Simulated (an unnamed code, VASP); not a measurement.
Given: the input of a run of the unnamed code on CuCl2.

Contents of input.yaml:

```yaml
crystal:
  lattice:
    - [-2.254859, 2.254859, 6.859903]
    - [2.254859, -2.254859, 6.859903]
    - [2.254859, 2.254859, -6.859903]
  atoms:
    - { symbol: Cu, position: [0.0, 0.0, 0.0] }
    - { symbol: Cl, position: [0.0, 0.5, 0.5] }
    - { symbol: Cl, position: [0.5, 0.0, 0.5] }
hamiltonian:
  xc: pbesol
  pseudopotentials: { kind: paw }
kpoints:
  mp_grid: { grid: [8, 8, 8] }
scf:
  occupations: { method: fermi_dirac, width: 0.05 }
output:
  forces: true
  stress: true
  eigenvalues: true
```

Potentials or basis: unnamed-code PAW.

Command:

```console
$ dft run input.yaml --threads 1 --pin off --max-ram 3584MiB --backend cpu --events-out ev --progress --plain --runs-dir out
```

Q: Translate it to VASP 6.6.1. Potentials there: VASP PAW PBE potentials, release 64 (Cu, Cl).

A: As run (the cutoff follows the program's own potentials):

INCAR

```
SYSTEM = CuCl2
ALGO = Normal
EDIFF = 1E-6
ENCUT = 520
GGA = PS
ISIF = 2
ISMEAR = -1
LASPH = .True.
LCHARG = .False.
LREAL = .False.
LWAVE = .False.
NBANDS = 20
NELM = 60
PREC = Accurate
SIGMA = 0.05
```

KPOINTS

```
k-points
0
Gamma
  8 8 8
  0 0 0
```

The input POSCAR:

```
CuCl2
1.0
   -2.2548590000      2.2548590000      6.8599030000
    2.2548590000     -2.2548590000      6.8599030000
    2.2548590000      2.2548590000     -6.8599030000
Cu Cl
1 2
Direct
    0.0000000000      0.0000000000      0.0000000000
    0.0000000000      0.5000000000      0.5000000000
    0.5000000000      0.0000000000      0.5000000000
```

Potentials or basis: VASP PAW PBE potentials, release 64 (Cu, Cl).

Launch:

```console
$ cat potpaw_PBE.64/Cu/POTCAR potpaw_PBE.64/Cl/POTCAR > POTCAR
$ mpirun -np 1 vasp_std > vasp.out
```

Both were run:

|  | VASP | unnamed code | unnamed code less VASP |
| --- | --- | --- | --- |
| gap on the k mesh at the Fermi level (eV) | none | none | - |
| pressure (GPa) | -0.8 | -0.9 | -0.07 |
| traceless stress, the component that is largest in VASP (GPa) | 0.84 | 0.90 | +0.057 |

VASP's potentials were made for PBE, not for PBEsol. A gap of «none» marks a metal or a gap that the smearing closes. VASP's potentials hold 25 valence electrons a cell and the unnamed code's 33, so a difference there can come from the potentials and not from the codes.

Run times:

- unnamed code: 5.9 s of wall time on 2 threads of an Arm Neoverse V1, started by `dft run input.yaml --threads 2 --pin off --max-ram 5632MiB --backend cpu --events-out ev --progress --plain --runs-dir out`.

Each time is that of a single run on a host shared with other jobs, which can slow it. A time includes anything else that the run computed. The unnamed code was a development build.
